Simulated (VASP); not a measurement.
# Te2Mo (P6_3/mmc) in VASP: a series of runs

The runs below take Te2Mo through relaxation of cell and atoms, single point, with r2SCAN.

Everything below comes from runs of VASP 6.6.1. Logs are shortened: lines on timing, memory, paths and dates and some standing lists are left out, and cuts for length are marked.

## (1) The cell of the first run

Symmetry: P6_3/mmc, No. 194, hexagonal system. The conventional cell has a = 3.518 Å, b = 3.518 Å, c = 13.974 Å, α = 90.00°, β = 90.00°, γ = 120.00°. Within 3.7 Å of Te (site symmetry 3m) lie 3 Mo at 2.72 Å and 7 Te at 3.52 to 3.61 Å. Mo (site symmetry -6m2) has 6 Te at 2.72 Å and 6 Mo at 3.52 Å within 3.6 Å.

## (2) Relaxation of cell and atoms, r2SCAN

Input file POSCAR:

```
Te2Mo
1.0
    3.5182000000      0.0000000000      0.0000000000
   -1.7591000000      3.0468505756      0.0000000000
    0.0000000000      0.0000000000     13.9736000000
Te Mo
4 2
Direct
    0.3333333333      0.6666666667      0.6210000000
    0.6666666667      0.3333333333      0.1210000000
    0.3333333333      0.6666666667      0.8790000000
    0.6666666667      0.3333333333      0.3790000000
    0.3333333333      0.6666666667      0.2500000000
    0.6666666667      0.3333333333      0.7500000000
```

Input file INCAR.step1:

```
PREC = Accurate
ENCUT = 600
ISMEAR = 0
SIGMA = 0.02
LREAL = False
LASPH = True
NELM = 100
GGA = PE
ALGO = Normal
EDIFF = 1E-4
LWAVE = True
LCHARG = False
```

Input file INCAR.step2:

```
PREC = Accurate
ENCUT = 600
EDIFF = 1E-6
ISMEAR = 0
SIGMA = 0.02
LREAL = False
LASPH = True
NELM = 100
ALGO = Normal
ISIF = 3
LWAVE = False
LCHARG = False
METAGGA = R2SCAN
LMIXTAU = True
IBRION = 2
NSW = 100
EDIFFG = -0.002
ISTART = 1
```

Input file KPOINTS:

```
regular mesh
0
Gamma
  9 9 2
```

Potentials or basis: VASP PAW PBE potentials, release 64 (Te, Mo_sv).

Run with:

```console
> cat potpaw_PBE.64/Te/POTCAR potpaw_PBE.64/Mo_sv/POTCAR > POTCAR
> cp INCAR.step1 INCAR
> mpirun -np 1 vasp_std > vasp.out
> cp INCAR.step2 INCAR
> mpirun -np 1 vasp_std > vasp.out
```

OUTCAR:

```text
PREC = Accurate
   ENCUT = 600
   EDIFF = 1E-6
   ISMEAR = 0
   LREAL = False
   LASPH = True
   NELM = 100
   ISIF = 3
   METAGGA = R2SCAN
   IBRION = 2
   NSW = 100
   EDIFFG = -0.002
   ISTART = 1

 ion  position               nearest neighbor table
   1  0.333  0.667  0.621-   6 2.72   6 2.72   6 2.72   3 3.61
   2  0.667  0.333  0.121-   5 2.72   5 2.72   5 2.72   4 3.61
   3  0.333  0.667  0.879-   6 2.72   6 2.72   6 2.72   1 3.61
   4  0.667  0.333  0.379-   5 2.72   5 2.72   5 2.72   2 3.61
   5  0.333  0.667  0.250-   2 2.72   4 2.72   2 2.72   4 2.72   2 2.72   4 2.72
   6  0.667  0.333  0.750-   1 2.72   3 2.72   1 2.72   3 2.72   1 2.72   3 2.72

  LATTYP: Found a hexagonal cell.
 ALAT       =     3.5182000000
 C/A-ratio  =     3.9718037633

  Lattice vectors:

 A1 = (   3.5182000000,   0.0000000000,   0.0000000000)
 A2 = (  -1.7591000000,   3.0468505756,   0.0000000000)
 A3 = (   0.0000000000,   0.0000000000,  13.9736000000)

Analysis of symmetry for initial positions (statically):
=====================================================================
 Subroutine PRICEL returns:
 Original cell was already a primitive cell.

 Routine SETGRP: Setting up the symmetry group for a
 hexagonal supercell.

 Subroutine GETGRP returns: Found 24 space group operations
 (whereof 12 operations were pure point group operations)
 out of a pool of 24 trial point group operations.

The static configuration has the point symmetry D_3d.
 The point group associated with its full space group is D_6h.

Analysis of symmetry for dynamics (positions and initial velocities):
=====================================================================
 Subroutine PRICEL returns:
 Original cell was already a primitive cell.

 Routine SETGRP: Setting up the symmetry group for a
 hexagonal supercell.

 Subroutine GETGRP returns: Found 24 space group operations
 (whereof 12 operations were pure point group operations)
 out of a pool of 24 trial point group operations.

The dynamic configuration has the point symmetry D_3d.
 The point group associated with its full space group is D_6h.

 Subroutine INISYM returns: Found 24 space group operations
 (whereof 12 operations are pure point group operations),
 and found     1 'primitive' translations

----------------------------------------------------------------------------------------

                                     Primitive cell

  volume of cell :     149.7890

  direct lattice vectors                    reciprocal lattice vectors
     3.518200000  0.000000000  0.000000000     0.284236257  0.164103880  0.000000000
    -1.759100000  3.046850576  0.000000000     0.000000000  0.328207759  0.000000000
     0.000000000  0.000000000 13.973600000     0.000000000  0.000000000  0.071563520

  length of vectors
     3.518200000  3.518200000 13.973600000     0.328207759  0.328207759  0.071563520

  position of ions in fractional coordinates (direct lattice)
     0.333333333  0.666666667  0.621000000
     0.666666667  0.333333333  0.121000000
     0.333333333  0.666666667  0.879000000
     0.666666667  0.333333333  0.379000000
     0.333333333  0.666666667  0.250000000
     0.666666667  0.333333333  0.750000000

  ion indices of the primitive-cell ions
   primitive index   ion index
                 1           1
                 2           2
                 3           3
                 4           4
                 5           5
                 6           6

----------------------------------------------------------------------------------------

 KPOINTS: regular mesh

Automatic generation of k-mesh.
 Grid dimensions read from file:
 generate k-points for:    9    9    2

 Generating k-lattice:

  Cartesian coordinates                     Fractional coordinates (reciprocal lattice)
     0.031581806  0.018233764  0.000000000     0.111111111  0.000000000  0.000000000
     0.000000000  0.036467529  0.000000000     0.000000000  0.111111111  0.000000000
     0.000000000  0.000000000  0.035781760     0.000000000  0.000000000  0.500000000

  Length of vectors
     0.036467529  0.036467529  0.035781760

  Shift w.r.t. Gamma in fractional coordinates (k-lattice)
     0.000000000  0.000000000  0.000000000

 Subroutine IBZKPT returns following result:
 ===========================================

 Found     24 irreducible k-points:

 Following reciprocal coordinates:
            Coordinates               Weight
  0.000000  0.000000  0.000000      1.000000
  0.111111  0.000000  0.000000      6.000000
  0.222222 -0.000000  0.000000      6.000000
  0.333333  0.000000  0.000000      6.000000
  0.444444 -0.000000  0.000000      6.000000
  0.111111  0.111111  0.000000      6.000000
[... 16 lines left out ...]
  0.333333  0.222222  0.500000     12.000000
  0.333333  0.333333  0.500000      2.000000
   k-points           NKPTS =     24   k-points in BZ     NKDIM =     24   number of bands    NBANDS=     31
   number of dos      NEDOS =    301   number of ions     NIONS =      6
   total plane-waves  NPLWV =  87808
   dimension x,y,z NGX =    28 NGY =   28 NGZ =  112
   dimension x,y,z NGXF=    56 NGYF=   56 NGZF=  224
   ions per type =               4   2
   NGX,Y,Z   is equivalent  to a cutoff of  13.23, 13.23, 13.32 a.u.
   NGXF,Y,Z  is equivalent  to a cutoff of  26.46, 26.46, 26.65 a.u.
 SYSTEM =  unknown system
   PREC   = accura    normal or accurate (medium, high low for compatibility)
   ISTART =      1    job   : 0-new  1-cont  2-samecut
   ICHARG =      0    charge: 1-file 2-atom 10-const
   ISPIN  =      1    spin polarized calculation?
   LNONCOLLINEAR =      F non collinear calculations
   LSORBIT =      F    spin-orbit coupling
   LASPH  =      T    aspherical Exc in radial PAW
   ENCUT  =  600.0 eV  44.10 Ry    6.64 a.u.   7.03  7.03 27.91*2*pi/ulx,y,z
   NELM   =    100;   NELMIN=  2; NELMDL=  0     # of ELM steps
   EDIFF  = 0.1E-05   stopping-criterion for ELM
   LREAL  =      F    real-space projection
   EDIFFG = -.2E-02   stopping-criterion for IOM
   NSW    =    100    number of steps for IOM
   IBRION =      2    ionic relax: 0-MD 1-quasi-New 2-CG
   NFREE  =      1    steps in history (QN), initial steepest desc. (CG)
   ISIF   =      3    stress and relaxation
   ISYM   =      2    0-nonsym 1-usesym 2-fastsym
   POTIM  = 0.5000    time-step for ionic-motion
   TEBEG  =    0.0;   TEEND  =   0.0 temperature during run
   PSTRESS=    0.0 pullay stress
   NELECT =      52.0000    total number of electrons
   NUPDOWN=      -1.0000    fix difference up-down
   EMIN   =  10.00;   EMAX   =-10.00  energy-range for DOS
   EFERMI =   0.00;   METHOD = LEGACY
   ISMEAR =     0;   SIGMA  =   0.02  broadening in eV -4-tet -1-fermi 0-gaus
   EFERMI_NEDOS =   21; number of points for ismear=-14 and -15
   IALGO  =     38    algorithm
   IMIX   =      4    mixing-type and parameters
     AMIX     =   0.40;   BMIX     =  1.00
     AMIX_MAG =   1.60;   BMIX_MAG =  1.00
  volume/ion in A,a.u.               =      24.96       168.47
  Fermi-wavevector in a.u.,A,eV,Ry     =   1.150578  2.174277 18.011787  1.323829
  Thomas-Fermi vector in A             =   2.287241
   LORBIT       =      0    0 simple, 1 ext, 2 COOP (PROOUT), +10 PAW based schemes
   METAGGA = R2SCAN    functional components
   LHFCALC =     F    Hartree Fock is set to
   AEXX    =    0.0000 exact exchange contribution
   IVDW    =     0    specifies the selected vdW correction
   LEPSILON=     F    determine dielectric tensor
   LRPA    =     F    only Hartree local field effects (RPA)
 conjugate gradient relaxation of ions
 non-spin polarized calculation
 Gauss-broadening in eV      SIGMA  =   0.02
  energy-cutoff  :      600.00
  volume of cell :      149.79
 maximum number of plane-waves:      5038
   NGX = 15   NGY = 15   NGZ = 55

--------------------------------------- Ionic step        1  -------------------------------------------

 number of electron      52.0000001 magnetization

 Free energy of the ion-electron system (eV)
  ---------------------------------------------------
  ext. energy  EPLUGINS =         0.00000000
  ---------------------------------------------------
  free energy    TOTEN  =      -155.58472399 eV

  energy without entropy =     -155.58472399  energy(sigma->0) =     -155.58472399

------------------------ aborting loop because EDIFF is reached ----------------------------------------

  FORCE on cell =-STRESS in cart. coord.  units (eV):
  Direction    XX          YY          ZZ          XY          YZ          ZX
  --------------------------------------------------------------------------------------
  -------------------------------------------------------------------------------------
  Total        2.3774261      2.3774261      1.8110579     -0.0000000      0.0000000      0.0000000
  in kB       25.4294887     25.4294887     19.3714852     -0.0000000      0.0000000      0.0000000
  external PRESSURE =      23.4101542 kB  Pullay stress =       0.0000000 kB
[... 101 lines left out ...]
  FREE ENERGIE OF THE ION-ELECTRON SYSTEM (eV)
  ---------------------------------------------------
  free  energy   TOTEN  =      -155.6120457185 eV

  energy  without entropy=     -155.6120457185  energy(sigma->0) =     -155.61204572

[... ionic steps 4 to 24 ...]

--------------------------------------- Ionic step       25  -------------------------------------------

 number of electron      52.0000002 magnetization

------------------------ aborting loop because EDIFF is reached ----------------------------------------

  FORCE on cell =-STRESS in cart. coord.  units (eV):
  Direction    XX          YY          ZZ          XY          YZ          ZX
  --------------------------------------------------------------------------------------
  -------------------------------------------------------------------------------------
  Total       -0.0087037     -0.0087037     -0.0153810      0.0000000      0.0000000      0.0000000
  in kB       -0.0860228     -0.0860228     -0.1520172      0.0000000      0.0000000      0.0000000
  external PRESSURE =      -0.1080209 kB  Pullay stress =       0.0000000 kB
[... 65 lines left out ...]
  energy  without entropy=     -155.6629396358  energy(sigma->0) =     -155.66293964

--------------------------------------- Ionic step       27  -------------------------------------------

 number of electron      52.0000002 magnetization

 Free energy of the ion-electron system (eV)
  ---------------------------------------------------
  ext. energy  EPLUGINS =         0.00000000
  ---------------------------------------------------
  free energy    TOTEN  =      -155.66294422 eV

  energy without entropy =     -155.66294422  energy(sigma->0) =     -155.66294422

 E-fermi :   7.1825     XC(G=0): -10.5216

 val. band max:        6.9604538335   @ k =   0.0000   0.0000   0.0000
 cond. band min:       8.0167398602   @ k =   0.3333   0.3333   0.0000
 fundamental gap:      1.0562860267
 Fermi energy:         7.1824865471

 k-point     1 :       0.0000    0.0000    0.0000
  band No.  band energies     occupation
      1     -55.7426      2.00000
      2     -55.7426      2.00000
      3     -29.1606      2.00000
      4     -29.1606      2.00000
      5     -29.0729      2.00000
      6     -29.0729      2.00000
[... 838 lines left out ...]
  FREE ENERGIE OF THE ION-ELECTRON SYSTEM (eV)
  ---------------------------------------------------
  free  energy   TOTEN  =      -155.6629442171 eV

  energy  without entropy=     -155.6629442171  energy(sigma->0) =     -155.66294422

 reached required accuracy - stopping structural energy minimisation
```

Run time: 2 h. Hardware: 1 thread of Intel Xeon Platinum 8559C (Emerald Rapids), shared host; peak memory 0.4 GiB.

Results:

```
Free energy                           : -155.6629 eV
Relaxed volume                        : 27.01 Å³/atom
Relaxed cell                          : a = 3.564 Å, b = 3.564 Å, c = 14.732 Å, α = 90.00°, β = 90.00°, γ = 120.00°
Space group after relaxing (to 0.1 Å) : P6_3/mmc (No. 194)
Energy gained by relaxing             : 13.0 meV/atom
Ionic steps                           : 27
Pressure after relaxing               : 0.0 GPa
Band gap on the k mesh                : 1.06 eV (least direct gap 1.06 eV)
```

The path:
```csv
step,energy change (eV),largest force (eV/Å),pressure (GPa),volume (Å³)
1,0.0000,0.0525,2.34,149.79
2,0.0050,0.6526,-2.55,157.84
3,-0.0273,0.3496,-0.14,153.56
4,-0.0436,0.1678,0.00,154.90
5,-0.0453,0.0919,0.06,155.45
6,-0.0542,0.0749,0.07,156.18
7,-0.0713,0.0259,0.15,158.31
8,-0.0748,0.0709,0.56,162.51
9,-0.0772,0.0461,0.43,161.13
10,-0.0559,0.3246,-1.89,166.09
11,-0.0780,0.0166,0.02,161.95
12,-0.0781,0.0203,-0.01,162.25
13,-0.0782,0.0040,0.01,162.11
14,-0.0782,0.0035,0.02,162.11
15,-0.0782,0.0064,0.02,162.03
16,-0.0782,0.0025,-0.01,162.11
17,-0.0782,0.0065,0.03,162.04
18,-0.0782,0.0060,0.03,162.06
19,-0.0782,0.0048,0.02,162.08
20,-0.0782,0.0035,0.02,162.10
21,-0.0782,0.0001,0.00,162.11
22,-0.0782,0.0029,-0.02,162.12
23,-0.0782,0.0012,-0.02,162.11
24,-0.0782,0.0002,-0.02,162.11
25,-0.0782,0.0001,-0.01,162.11
26,-0.0782,0.0001,-0.01,162.09
27,-0.0782,0.0005,0.00,162.04
```

Final structure:
```xyz
6
Lattice="3.5638 0.0000 0.0000 -1.7819 3.0863 0.0000 0.0000 0.0000 14.7321" Properties=species:S:1:pos:R:3 pbc="T T T"
Te    0.0000    2.0575    9.2578
Te    1.7819    1.0288    1.8918
Te    0.0000    2.0575   12.8404
Te    1.7819    1.0288    5.4743
Mo    0.0000    2.0575    3.6830
Mo    1.7819    1.0288   11.0491
```

Levels at points of the mesh, in eV from the valence-band top:
| k point | band 23 | band 24 | band 25 | band 26 | band 27 | band 28 | band 29 | band 30 |
| --- | --- | --- | --- | --- | --- | --- | --- | --- |
| (0.00, 0.00, 0.00) | -1.07 | -0.78 | -0.71 | 0.00 | 3.05 | 3.05 | 3.12 | 3.12 |
| (0.00, 0.00, 0.50) | -1.08 | -1.08 | -0.15 | -0.15 | 3.08 | 3.08 | 3.08 | 3.08 |

Caveat: the PAW data sets were made with another functional, which shifts forces and pressure a little; spin-orbit coupling is left out, which moves the levels of the heavy elements.

[end of part 1 of 2]
